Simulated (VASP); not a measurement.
# FeCo3 (P4/mmm) in VASP: further runs, part 2 of 2

VASP 6.6.1. Earlier steps stand in the parts before.

## 3. Single point, PBEsol, collinear spin, ferromagnetic start (9.66 Å³/atom)

This run uses another cell than the first one, of 9.66 Å³/atom.

The input, INCAR:

```
SYSTEM = FeCo3
  PREC = Accurate
  ENCUT = 520
  EDIFF = 1E-6
  ISMEAR = 0
  SIGMA = 0.1
  LREAL = .FALSE.
  LASPH = .TRUE.
  NELM = 150
  ALGO = Normal
  ISIF = 2
  LWAVE = .FALSE.
  LCHARG = .TRUE.
  ISPIN = 2
  MAGMOM = 2.67 1.82 1.88 1.82
  LORBIT = 11
  LMAXMIX = 4
  GGA = PS
  LELF = .TRUE.
  LVHAR = .TRUE.
  NBANDS = 30
```

The input, KPOINTS:

```
regular mesh
0
G
  16 16 6
  0 0 0
```

The input, POSCAR:

```
FeCo3
1.0
    2.3872775138      0.0000000000      0.0000000000
    0.0000000000      2.3872775138      0.0000000000
    0.0000000000      0.0000000000      6.7834378598
Fe Co
1 3
Direct
    0.0000000000      0.0000000000      0.0000000000
    0.5000000000      0.5000000000      0.7464180517
    0.0000000000      0.0000000000      0.5000000000
    0.5000000000      0.5000000000      0.2535819483
```

Potentials or basis: VASP PAW PBE potentials, release 64 (Fe, Co).

Command:

```
$ cat potpaw_PBE.64/Fe/POTCAR potpaw_PBE.64/Co/POTCAR > POTCAR
$ mpirun -np 1 vasp_std > vasp.out
```

OUTCAR:

```text
SYSTEM = FeCo3
   PREC = Accurate
   ENCUT = 520
   EDIFF = 1E-6
   ISMEAR = 0
   LREAL = .FALSE.
   LASPH = .TRUE.
   NELM = 150
   ISIF = 2
   ISPIN = 2
   LORBIT = 11
   GGA = PS

 ion  position               nearest neighbor table
   1  0.000  0.000  0.000-   2 2.41   4 2.41   2 2.41   4 2.41   2 2.41   4 2.41   2 2.41   4 2.41

   2  0.500  0.500  0.746-   3 2.38   3 2.38   3 2.38   3 2.38   1 2.41   1 2.41   1 2.41   1 2.41

   3  0.000  0.000  0.500-   2 2.38   4 2.38   2 2.38   4 2.38   2 2.38   4 2.38   2 2.38   4 2.38

   4  0.500  0.500  0.254-   3 2.38   3 2.38   3 2.38   3 2.38   1 2.41   1 2.41   1 2.41   1 2.41

  LATTYP: Found a simple tetragonal cell.
 ALAT       =     2.3872775138
 C/A-ratio  =     2.8414953103

  Lattice vectors:

 A1 = (   2.3872775138,   0.0000000000,   0.0000000000)
 A2 = (   0.0000000000,   2.3872775138,   0.0000000000)
 A3 = (   0.0000000000,   0.0000000000,   6.7834378598)

Analysis of symmetry for initial positions (statically):
=====================================================================
 Subroutine PRICEL returns:
 Original cell was already a primitive cell.

 Routine SETGRP: Setting up the symmetry group for a
 simple tetragonal supercell.

 Subroutine GETGRP returns: Found 16 space group operations
 (whereof 16 operations were pure point group operations)
 out of a pool of 16 trial point group operations.

The static configuration has the point symmetry D_4h.

Analysis of symmetry for dynamics (positions and initial velocities):
=====================================================================
 Subroutine PRICEL returns:
 Original cell was already a primitive cell.

 Routine SETGRP: Setting up the symmetry group for a
 simple tetragonal supercell.

 Subroutine GETGRP returns: Found 16 space group operations
 (whereof 16 operations were pure point group operations)
 out of a pool of 16 trial point group operations.

The dynamic configuration has the point symmetry D_4h.

Analysis of structural, dynamic, and magnetic symmetry:
=====================================================================
 Subroutine PRICEL returns:
 Original cell was already a primitive cell.

 Routine SETGRP: Setting up the symmetry group for a
 simple tetragonal supercell.

 Subroutine GETGRP returns: Found 16 space group operations
 (whereof 16 operations were pure point group operations)
 out of a pool of 16 trial point group operations.

The overall configuration has the point symmetry D_4h.

 Subroutine INISYM returns: Found 16 space group operations
 (whereof 16 operations are pure point group operations),
 and found     1 'primitive' translations

----------------------------------------------------------------------------------------

                                     Primitive cell

  volume of cell :      38.6594

  direct lattice vectors                    reciprocal lattice vectors
     2.387277514  0.000000000  0.000000000     0.418887203  0.000000000  0.000000000
     0.000000000  2.387277514  0.000000000     0.000000000  0.418887203  0.000000000
     0.000000000  0.000000000  6.783437860     0.000000000  0.000000000  0.147417876

  length of vectors
     2.387277514  2.387277514  6.783437860     0.418887203  0.418887203  0.147417876

[... 84 lines left out ...]
   EDIFF  = 0.1E-05   stopping-criterion for ELM
   LREAL  =      F    real-space projection
   EDIFFG = 0.1E-04   stopping-criterion for IOM
   NSW    =      0    number of steps for IOM
   IBRION =     -1    ionic relax: 0-MD 1-quasi-New 2-CG
   NFREE  =      0    steps in history (QN), initial steepest desc. (CG)
   ISIF   =      2    stress and relaxation
   ISYM   =      2    0-nonsym 1-usesym 2-fastsym
   POTIM  = 0.5000    time-step for ionic-motion
   TEBEG  =    0.0;   TEEND  =   0.0 temperature during run
   PSTRESS=    0.0 pullay stress
   NELECT =      35.0000    total number of electrons
   NUPDOWN=      -1.0000    fix difference up-down
   EMIN   =  10.00;   EMAX   =-10.00  energy-range for DOS
   EFERMI =   0.00;   METHOD = LEGACY
   ISMEAR =     0;   SIGMA  =   0.10  broadening in eV -4-tet -1-fermi 0-gaus
   EFERMI_NEDOS =   21; number of points for ismear=-14 and -15
   IALGO  =     38    algorithm
   IMIX   =      4    mixing-type and parameters
     AMIX     =   0.40;   BMIX     =  1.00
     AMIX_MAG =   1.60;   BMIX_MAG =  1.00
  volume/ion in A,a.u.               =       9.66        65.22
  Fermi-wavevector in a.u.,A,eV,Ry     =   1.583722  2.992801 34.125799  2.508175
  Thomas-Fermi vector in A             =   2.683449
   LORBIT       =     11    0 simple, 1 ext, 2 COOP (PROOUT), +10 PAW based schemes
   GGA     = PS    functional components
   LHFCALC =     F    Hartree Fock is set to
   AEXX    =    0.0000 exact exchange contribution
   IVDW    =     0    specifies the selected vdW correction
   LEPSILON=     F    determine dielectric tensor
   LRPA    =     F    only Hartree local field effects (RPA)
 spin polarized calculation
 Gauss-broadening in eV      SIGMA  =   0.10
  energy-cutoff  :      520.00
  volume of cell :       38.66
 maximum number of plane-waves:      1071
 NGX is ok and might be reduce to    18

 number of electron      34.9999990 magnetization       2.2645432

 Free energy of the ion-electron system (eV)
  ---------------------------------------------------
  ext. energy  EPLUGINS =         0.00000000
  ---------------------------------------------------
  free energy    TOTEN  =       -31.64080571 eV

  energy without entropy =      -31.60214152  energy(sigma->0) =      -31.62147362

 E-fermi :  10.6763     XC(G=0): -14.2857

 val. band max:       10.6761228367   @ k =   0.3125   0.1250   0.3333
 cond. band min:      10.6765454825   @ k =   0.4375   0.1875   0.0000
 fundamental gap:      0.0004226458
 Fermi energy:        10.6763414822

 spin component 1

 k-point     1 :       0.0000    0.0000    0.0000
  band No.  band energies     occupation
      1       1.1101      1.00000
      2       4.1506      1.00000
      3       4.1737      1.00000
      4       5.1155      1.00000
      5       5.8838      1.00000
      6       7.0156      1.00000
[... 757 lines left out ...]
     28      24.3883      0.00000
     29      25.4584      0.00000

 [... further k-points ...]

 spin component 2

 k-point     1 :       0.0000    0.0000    0.0000
  band No.  band energies     occupation
      1       1.1611      1.00000
      2       4.2134      1.00000
      3       4.3311      1.00000
      4       5.5456      1.00000
      5       6.2561      1.00000
      6       7.3873      1.00000
[... 757 lines left out ...]
     28      24.5825      0.00000
     29      25.6044      0.00000

 [... further k-points ...]

 [bands above 29 left out]

------------------------ aborting loop because EDIFF is reached ----------------------------------------

  FORCE on cell =-STRESS in cart. coord.  units (eV):
  Direction    XX          YY          ZZ          XY          YZ          ZX
  --------------------------------------------------------------------------------------
  -------------------------------------------------------------------------------------
  Total        2.1027930      2.1027930      2.1302245      0.0000000      0.0000000      0.0000000
  in kB       87.1467982     87.1467982     88.2836526      0.0000000      0.0000000      0.0000000
  external PRESSURE =      87.5257497 kB  Pullay stress =       0.0000000 kB

 VOLUME and BASIS-vectors are now :
 -----------------------------------------------------------------------------
  energy-cutoff  :      520.00
  volume of cell :       38.66
      direct lattice vectors                 reciprocal lattice vectors
     2.387277514  0.000000000  0.000000000     0.418887203  0.000000000  0.000000000
     0.000000000  2.387277514  0.000000000     0.000000000  0.418887203  0.000000000
     0.000000000  0.000000000  6.783437860     0.000000000  0.000000000  0.147417876

 POSITION                                       TOTAL-FORCE (eV/Angst)
 -----------------------------------------------------------------------------------
      0.00000      0.00000      0.00000         0.000000      0.000000      0.000000
      1.19364      1.19364      5.06328         0.000000      0.000000      0.379167
      0.00000      0.00000      3.39172         0.000000      0.000000      0.000000
      1.19364      1.19364      1.72016         0.000000      0.000000     -0.379167
 -----------------------------------------------------------------------------------
    total drift:                                0.000000      0.000000      0.000000

  FREE ENERGIE OF THE ION-ELECTRON SYSTEM (eV)
  ---------------------------------------------------
  free  energy   TOTEN  =       -31.6408057132 eV

  energy  without entropy=      -31.6021415194  energy(sigma->0) =      -31.62147362

 total charge

# of ion       s       p       d       tot
------------------------------------------
    1        0.546   0.653   6.350   7.549
    2        0.546   0.645   7.362   8.553
    3        0.546   0.644   7.363   8.554
    4        0.546   0.645   7.362   8.553
--------------------------------------------------
tot          2.184   2.588  28.437  33.208

 magnetization (x)

# of ion       s       p       d       tot
------------------------------------------
    1       -0.001  -0.009   1.160   1.150
    2       -0.008  -0.020   0.365   0.336
    3       -0.004  -0.011   0.435   0.420
    4       -0.008  -0.020   0.365   0.336
--------------------------------------------------
tot         -0.021  -0.060   2.324   2.243
```

Wall time 13 min (1 thread of Intel Xeon 8481C, shared host); peak memory 0.4 GiB.

What came out:

| Property | Result |
| --- | --- |
| Free energy | -31.6408 eV |
| Pressure | 8.8 GPa |
| Largest force | 0.379 eV/Å |
| Net moment | 2.26 μB per cell |
| Site moments | Fe +1.15; Co +0.34, +0.42 (each value once) μB |
| Valence electrons inside the program's atomic spheres | Fe 7.55; Co 8.55 |

Forces in eV/Å, atoms in the order of the input:
```
Fe   0.000  0.000  0.000
Co   0.000  0.000  0.379
Co   0.000  0.000  0.000
Co   0.000  0.000 -0.379
```

Stress tensor (GPa, compression positive):
```
8.71 0.00 0.00
0.00 8.71 0.00
0.00 0.00 8.83
```

Caveat: the cell stands under pressure; the PAW data sets were made with another functional, which shifts forces and pressure a little.
